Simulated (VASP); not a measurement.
Runs of VASP 6.6.1 on SnO. Symmetry: Pm-3m, No. 221, cubic system. Conventional cell: a = 3.132 Å, b = 3.132 Å, c = 3.132 Å, α = 90.00°, β = 90.00°, γ = 90.00°. Sn (site symmetry m-3m) has 8 O at 2.71 Å and 6 Sn at 3.13 Å within 3.6 Å. Within 3.6 Å of O (site symmetry m-3m) lie 8 Sn at 2.71 Å and 6 O at 3.13 Å. 

```csv
task,level,cell,k mesh,cutoff (eV),smearing,grid for exact exchange (PRECFOCK),share of exact exchange,screening parameter,gap on the mesh (eV),pressure (GPa)
single point,PBE-based screened hybrid with 25 % exact exchange,as given,5 × 5 × 5,520,fermi-dirac 0.05 eV,Normal,0.25,0.4 1/Å,1.70,(a)
electric field gradients,PBE,as given,9 × 9 × 9,520,fermi-dirac 0.05 eV,-,-,-,0.47,0.0
single point,PBE,as given,5 × 5 × 5,600,fermi-dirac 0.03 eV,-,-,-,1.26,0.1
relaxation of cell and atoms,PBEsol-based global hybrid with 25 % exact exchange,relaxed,5 × 5 × 5,600,fermi-dirac 0.05 eV,Normal,0.25,-,2.50,0.0
single point,PBE-based screened hybrid with 40 % exact exchange,as given,5 × 5 × 5,520,fermi-dirac 0.05 eV,Normal,0.4,0.2 1/Å,2.42,-5.8
single point,PBE-based screened hybrid with 50 % exact exchange,as given,5 × 5 × 5,520,fermi-dirac 0.05 eV,Normal,0.5,0.2 1/Å,2.72,(b)
```

Alike in all rows: potentials or basis VASP PAW PBE potentials, release 64 (Sn_d, O); no spin polarisation.

Problem. Fill in the values left out.

Solution. (a) -3.1; (b) -7.1.

Caveats: spin-orbit coupling is left out, which moves the levels of the heavy elements; an odd mesh through Γ misses points on the zone boundary, where band edges can lie; the PAW data sets were made with another functional, which shifts forces and pressure a little (at least some runs); the cell stands under tension (at least some runs); semilocal functionals underestimate gaps, and a narrow one can read as zero (at least some runs).

A k mesh can miss the band edges, and the runs leave out spin-orbit coupling on Sn.

Run times: 5 of the runs behind this (VASP; inputs of 2 atoms) took 9.7 s to 5.5 min of wall time each (median 4.6 min), on one MPI rank of Intel Xeon 6975P-C (Granite Rapids) or Intel Xeon 8481C. Among them: PBE single point, 11 s. Launch command: `mpirun -np 1 vasp_std > vasp.out`. The hosts were shared with other jobs.
